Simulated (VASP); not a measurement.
# Cr2O (antifluorite type) (Fm-3m) in VASP: notebook

Cr2O (antifluorite type) is run at these levels: PBE; tasks: single point.

Everything below comes from runs of VASP 6.6.1. Logs are shortened: lines on timing, memory, paths and dates and some standing lists are left out, and cuts for length are marked.

### 1 The cell of the first run

The structure is cubic, space group Fm-3m (No. 225). The conventional cell has a = 4.989 Å, b = 4.989 Å, c = 4.989 Å, α = 90.00°, β = 90.00°, γ = 90.00°. Cr (site symmetry -43m) has 4 O at 2.16 Å and 6 Cr at 2.49 Å within 2.9 Å. Within 2.9 Å of O (site symmetry m-3m) lie 8 Cr at 2.16 Å.

### 2 Single point, PBE

File INCAR:

```
SYSTEM = Cr2O
PREC     = Accurate       ! precision mode
ENCUT    = 600            ! plane-wave cutoff, eV
EDIFF    = 1E-6           ! SCF threshold, eV
ISMEAR   = -1             ! smearing method
SIGMA    = 0.06122561905347299 ! smearing width, eV
LREAL    = .FALSE.        ! projectors in reciprocal space
LASPH    = .TRUE.         ! aspherical terms in the spheres
NELM     = 120            ! most SCF steps
ALGO     = Normal         ! electronic algorithm
ISIF     = 2              ! what is computed and relaxed
LWAVE    = .FALSE.        ! write WAVECAR
LCHARG   = .TRUE.         ! write CHGCAR
GGA      = PE             ! functional
LELF     = .TRUE.         ! ELF
LVHAR    = .TRUE.       
NBANDS   = 22             ! bands
GGA_COMPAT= .FALSE.
```

File KPOINTS:

```
Automatic mesh
0
G
  19 19 19
  0 0 0
```

File POSCAR:

```
Cr2O
1.0
    0.0000000000      2.4946496774      2.4946496774
    2.4946496774      0.0000000000      2.4946496774
    2.4946496774      2.4946496774      0.0000000000
Cr O
2 1
Direct
    0.2500000000      0.2500000000      0.2500000000
    0.7500000000      0.7500000000      0.7500000000
    0.0000000000      0.0000000000      0.0000000000
```

Potentials or basis: VASP PAW PBE potentials, release 64 (Cr_pv, O).

The run is started by

```console
$ cat potpaw_PBE.64/Cr_pv/POTCAR potpaw_PBE.64/O/POTCAR > POTCAR
$ mpirun -np 1 vasp_std > vasp.out
```

OUTCAR:

```text
SYSTEM = Cr2O
   PREC = Accurate
   ENCUT = 600
   EDIFF = 1E-6
   ISMEAR = -1
   LREAL = .FALSE.
   LASPH = .TRUE.
   NELM = 120
   ISIF = 2
   GGA = PE

 ion  position               nearest neighbor table
   1  0.250  0.250  0.250-   3 2.16   3 2.16   3 2.16   3 2.16   2 2.49   2 2.49   2 2.49   2 2.49
                             2 2.49   2 2.49
   2  0.750  0.750  0.750-   3 2.16   3 2.16   3 2.16   3 2.16   1 2.49   1 2.49   1 2.49   1 2.49
                             1 2.49   1 2.49
   3  0.000  0.000  0.000-   2 2.16   2 2.16   2 2.16   1 2.16   2 2.16   1 2.16   1 2.16   1 2.16

  LATTYP: Found a face centered cubic cell.
 ALAT       =     4.9892993548

  Lattice vectors:

 A1 = (   0.0000000000,   2.4946496774,   2.4946496774)
 A2 = (   2.4946496774,   0.0000000000,   2.4946496774)
 A3 = (   2.4946496774,   2.4946496774,   0.0000000000)

Analysis of symmetry for initial positions (statically):
=====================================================================
 Subroutine PRICEL returns:
 Original cell was already a primitive cell.

 Routine SETGRP: Setting up the symmetry group for a
 face centered cubic supercell.

 Subroutine GETGRP returns: Found 48 space group operations
 (whereof 48 operations were pure point group operations)
 out of a pool of 48 trial point group operations.

The static configuration has the point symmetry O_h .

Analysis of symmetry for dynamics (positions and initial velocities):
=====================================================================
 Subroutine PRICEL returns:
 Original cell was already a primitive cell.

 Routine SETGRP: Setting up the symmetry group for a
 face centered cubic supercell.

 Subroutine GETGRP returns: Found 48 space group operations
 (whereof 48 operations were pure point group operations)
 out of a pool of 48 trial point group operations.

The dynamic configuration has the point symmetry O_h .

 Subroutine INISYM returns: Found 48 space group operations
 (whereof 48 operations are pure point group operations),
 and found     1 'primitive' translations

----------------------------------------------------------------------------------------

                                     Primitive cell

  volume of cell :      31.0498

  direct lattice vectors                    reciprocal lattice vectors
[... 79 lines left out ...]
 SYSTEM =  Cr2O
   PREC   = accura    normal or accurate (medium, high low for compatibility)
   ISTART =      0    job   : 0-new  1-cont  2-samecut
   ICHARG =      2    charge: 1-file 2-atom 10-const
   ISPIN  =      1    spin polarized calculation?
   LNONCOLLINEAR =      F non collinear calculations
   LSORBIT =      F    spin-orbit coupling
   LASPH  =      T    aspherical Exc in radial PAW
   ENCUT  =  600.0 eV  44.10 Ry    6.64 a.u.   7.05  7.05  7.05*2*pi/ulx,y,z
   NELM   =    120;   NELMIN=  2; NELMDL= -5     # of ELM steps
   EDIFF  = 0.1E-05   stopping-criterion for ELM
   LREAL  =      F    real-space projection
   EDIFFG = 0.1E-04   stopping-criterion for IOM
   NSW    =      0    number of steps for IOM
   IBRION =     -1    ionic relax: 0-MD 1-quasi-New 2-CG
   NFREE  =      0    steps in history (QN), initial steepest desc. (CG)
   ISIF   =      2    stress and relaxation
   ISYM   =      2    0-nonsym 1-usesym 2-fastsym
   POTIM  = 0.5000    time-step for ionic-motion
   TEBEG  =    0.0;   TEEND  =   0.0 temperature during run
   PSTRESS=    0.0 pullay stress
   NELECT =      30.0000    total number of electrons
   NUPDOWN=      -1.0000    fix difference up-down
   EMIN   =  10.00;   EMAX   =-10.00  energy-range for DOS
   EFERMI =   0.00;   METHOD = LEGACY
   ISMEAR =    -1;   SIGMA  =   0.06  broadening in eV -4-tet -1-fermi 0-gaus
   EFERMI_NEDOS =   21; number of points for ismear=-14 and -15
   IALGO  =     38    algorithm
   IMIX   =      4    mixing-type and parameters
     AMIX     =   0.40;   BMIX     =  1.00
     AMIX_MAG =   1.60;   BMIX_MAG =  1.00
  volume/ion in A,a.u.               =      10.35        69.84
  Fermi-wavevector in a.u.,A,eV,Ry     =   1.618437  3.058402 35.638243  2.619337
  Thomas-Fermi vector in A             =   2.712700
   LORBIT       =      0    0 simple, 1 ext, 2 COOP (PROOUT), +10 PAW based schemes
   GGA     = PE    functional components
   LHFCALC =     F    Hartree Fock is set to
   AEXX    =    0.0000 exact exchange contribution
   IVDW    =     0    specifies the selected vdW correction
   LEPSILON=     F    determine dielectric tensor
   LRPA    =     F    only Hartree local field effects (RPA)
 non-spin polarized calculation
  energy-cutoff  :      600.00
  volume of cell :       31.05
 maximum number of plane-waves:      1046
   NGX = 15   NGY = 15   NGZ = 15

 number of electron      30.0000004 magnetization

 Free energy of the ion-electron system (eV)
  ---------------------------------------------------
  ext. energy  EPLUGINS =         0.00000000
  ---------------------------------------------------
  free energy    TOTEN  =       -23.10200112 eV

  energy without entropy =      -23.04227957  energy(sigma->0) =      -23.07214035

 E-fermi :  10.4289     XC(G=0): -13.0805

 val. band max:       10.4282076877   @ k =  -0.4737   0.1053   0.0526
 cond. band min:      10.4316945410   @ k =  -0.3684   0.3684   0.1579
 fundamental gap:      0.0034868533
 Fermi energy:        10.4289077679

 k-point     1 :       0.0000    0.0000    0.0000
  band No.  band energies     occupation
      1     -33.0884      2.00000
      2     -33.0884      2.00000
      3     -33.0884      2.00000
      4     -32.6451      2.00000
      5     -32.6451      2.00000
      6     -32.6451      2.00000
[... 589 lines left out ...]
     21      12.2561      0.00000
     22      16.7929      0.00000

 [... further k-points ...]
[... 5 lines left out ...]
  --------------------------------------------------------------------------------------
  -------------------------------------------------------------------------------------
  Total       -0.7410230     -0.7410230     -0.7410230      0.0000000      0.0000000     -0.0000000
  in kB      -38.2369790    -38.2369790    -38.2369790      0.0000000      0.0000000     -0.0000000
  external PRESSURE =     -38.2369790 kB  Pullay stress =       0.0000000 kB

 VOLUME and BASIS-vectors are now :
 -----------------------------------------------------------------------------
  energy-cutoff  :      600.00
  volume of cell :       31.05
      direct lattice vectors                 reciprocal lattice vectors
     0.000000000  2.494649677  2.494649677    -0.200428944  0.200428944  0.200428944
     2.494649677  0.000000000  2.494649677     0.200428944 -0.200428944  0.200428944
     2.494649677  2.494649677  0.000000000     0.200428944  0.200428944 -0.200428944

 POSITION                                       TOTAL-FORCE (eV/Angst)
 -----------------------------------------------------------------------------------
      1.24732      1.24732      1.24732         0.000000      0.000000      0.000000
      3.74197      3.74197      3.74197        -0.000000     -0.000000     -0.000000
      0.00000      0.00000      0.00000         0.000000     -0.000000      0.000000
 -----------------------------------------------------------------------------------
    total drift:                                0.000000      0.000000      0.000000

  FREE ENERGIE OF THE ION-ELECTRON SYSTEM (eV)
  ---------------------------------------------------
  free  energy   TOTEN  =       -23.1020011247 eV

  energy  without entropy=      -23.0422795662  energy(sigma->0) =      -23.07214035
```

OSZICAR:

```text
N       E                     dE             d eps       ncg     rms          rms(c)
DAV:   1     0.340038869312E+03    0.34004E+03   -0.18593E+04  9696   0.183E+03
DAV:   2    -0.638737791508E+01   -0.34643E+03   -0.33024E+03 10088   0.495E+02
DAV:   3    -0.258417325459E+02   -0.19454E+02   -0.18512E+02 10784   0.123E+02
DAV:   4    -0.262114656877E+02   -0.36973E+00   -0.36776E+00 10732   0.164E+01
DAV:   5    -0.262201711732E+02   -0.87055E-02   -0.87032E-02 13084   0.244E+00    0.172E+01
DAV:   6    -0.244456295292E+02    0.17745E+01   -0.28255E+01 13418   0.516E+01    0.990E+00
DAV:   7    -0.231093636532E+02    0.13363E+01   -0.40639E+00 14080   0.243E+01    0.402E+00
DAV:   8    -0.231049345315E+02    0.44291E-02   -0.43613E-01 10346   0.496E+00    0.768E-01
DAV:   9    -0.231017441453E+02    0.31904E-02   -0.34837E-02 12344   0.172E+00    0.606E-01
DAV:  10    -0.231021146886E+02   -0.37054E-03   -0.22606E-03 11988   0.354E-01    0.779E-02
DAV:  11    -0.231020357514E+02    0.78937E-04   -0.42663E-04 14784   0.216E-01    0.496E-02
DAV:  12    -0.231020007971E+02    0.34954E-04   -0.68312E-05 11256   0.604E-02    0.569E-03
DAV:  13    -0.231020011247E+02   -0.32768E-06   -0.57299E-06 10966   0.156E-02
   1 F= -.23102001E+02 E0= -.23072140E+02  d E =-.597216E-01
```

Run time: 77 s. Hardware: 1 thread of Intel Xeon 6975P-C (Granite Rapids), shared host; peak memory 0.28 GiB.

What came out:

* Free energy: -23.1020 eV
* Pressure: -3.8 GPa
* Band gap on the k mesh: zero (bands 15 and 16 overlap by 1.02 eV)

Caveat: the cell stands under tension; the run has no spin polarisation. Spin polarisation is off, so any magnetic state and its effect on volume and gap are missing.

### 3 Single point, PBE

This run uses another cell than the first one, of 10.55 Å³/atom.

File INCAR:

```
  PREC = Accurate
  ENCUT = 600
  EDIFF = 1E-6
  ISMEAR = -1
  SIGMA = 0.06122561905347299
  LREAL = False
  LASPH = True
  NELM = 120
  ALGO = Normal
  ISIF = 2
  LWAVE = False
  LCHARG = False
  GGA = PE
  NBANDS = 22
  GGA_COMPAT = False
```

File KPOINTS:

```
regular mesh
0
Gamma
  19 19 19
```

File POSCAR:

```
Cr2O
1.0
    0.0000000000      2.5108491552      2.5108491552
    2.5108491552      0.0000000000      2.5108491552
    2.5108491552      2.5108491552      0.0000000000
Cr O
2 1
Direct
    0.2500000000      0.2500000000      0.2500000000
    0.7500000000      0.7500000000      0.7500000000
    0.0000000000      0.0000000000      0.0000000000
```

Potentials or basis: VASP PAW PBE potentials, release 64 (Cr_pv, O).

The run is started by

```console
$ cat potpaw_PBE.64/Cr_pv/POTCAR potpaw_PBE.64/O/POTCAR > POTCAR
$ mpirun -np 1 vasp_std > vasp.out
```

Wall time 85 s (1 thread of Intel Xeon 6975P-C (Granite Rapids), shared host); peak memory 0.28 GiB.

The run converged. Its results:

```
Free energy            : -23.0820 eV
Pressure               : -7.3 GPa
Band gap on the k mesh : zero (bands 15 and 16 overlap by 0.98 eV)
```

Levels at points of the mesh, in eV from the Fermi level:
| k point | band 12 | band 13 | band 14 | band 15 | band 16 | band 17 | band 18 | band 19 |
| --- | --- | --- | --- | --- | --- | --- | --- | --- |
| (0.00, 0.00, 0.00) | -3.21 | -3.21 | 0.67 | 0.67 | 0.67 | 1.32 | 1.32 | 1.32 |

Caveat: the cell stands under tension; the run has no spin polarisation. Spin polarisation is off, so any magnetic state and its effect on volume and gap are missing.

### 4 Single point, PBE

This run uses another cell than the first one, of 10.76 Å³/atom.

File INCAR:

```
ALGO = Normal ; EDIFF = 1E-6
ENCUT = 600 ; GGA = PE
GGA_COMPAT = False ; ISIF = 2
ISMEAR = -1 ; LASPH = True
LCHARG = True ; LELF = True
LREAL = False ; LVHAR = True
LWAVE = False ; NBANDS = 22
NELM = 120 ; PREC = Accurate
SIGMA = 0.06122561905347299
```

File KPOINTS:

```
k-points
0
Gamma
  19 19 19
```

File POSCAR:

```
Cr2O
1.0
    0.0000000000      2.5268422562      2.5268422562
    2.5268422562      0.0000000000      2.5268422562
    2.5268422562      2.5268422562      0.0000000000
Cr O
2 1
Direct
    0.2500000000      0.2500000000      0.2500000000
    0.7500000000      0.7500000000      0.7500000000
    0.0000000000      0.0000000000      0.0000000000
```

The run is started by

```console
$ cat potpaw_PBE.64/Cr_pv/POTCAR potpaw_PBE.64/O/POTCAR > POTCAR
$ mpirun -np 1 vasp_std > vasp.out
```

Wall time 1.7 min (1 thread of Intel Xeon 6975P-C (Granite Rapids), shared host); peak memory 0.29 GiB.

Results (log left out):

| Quantity | Value |
| --- | --- |
| Free energy | -23.0493 eV |
| Pressure | -10.4 GPa |
| Band gap on the k mesh | zero (bands 15 and 16 overlap by 0.95 eV) |

Levels at points of the mesh, in eV from the Fermi level:
| k point | band 13 | band 14 | band 15 | band 16 | band 17 | band 18 |
| --- | --- | --- | --- | --- | --- | --- |
| (0.00, 0.00, 0.00) | -3.12 | 0.65 | 0.65 | 0.65 | 1.29 | 1.29 |

Caveat: the cell stands under tension; the run has no spin polarisation. Spin polarisation is off, so any magnetic state and its effect on volume and gap are missing.

### 5 Overview

| cell | gap on the mesh (eV) | pressure (GPa) |
| --- | --- | --- |
| a = 3.528 Å, angles 60.0°, 3 atoms | none | -3.8 |
| a = 3.551 Å, angles 60.0°, 3 atoms | none | -7.3 |
| a = 3.573 Å, angles 60.0°, 3 atoms | none | -10.4 |

Alike in all rows: task single point; level PBE; potentials or basis VASP PAW PBE potentials, release 64 (Cr_pv, O); no spin polarisation; k mesh 19 × 19 × 19; cutoff (eV) 600; smearing fermi-dirac 0.0612256 eV.

Caveats: the cell stands under tension; the run has no spin polarisation.

Absolute energies hang on the potentials; compare differences alone.
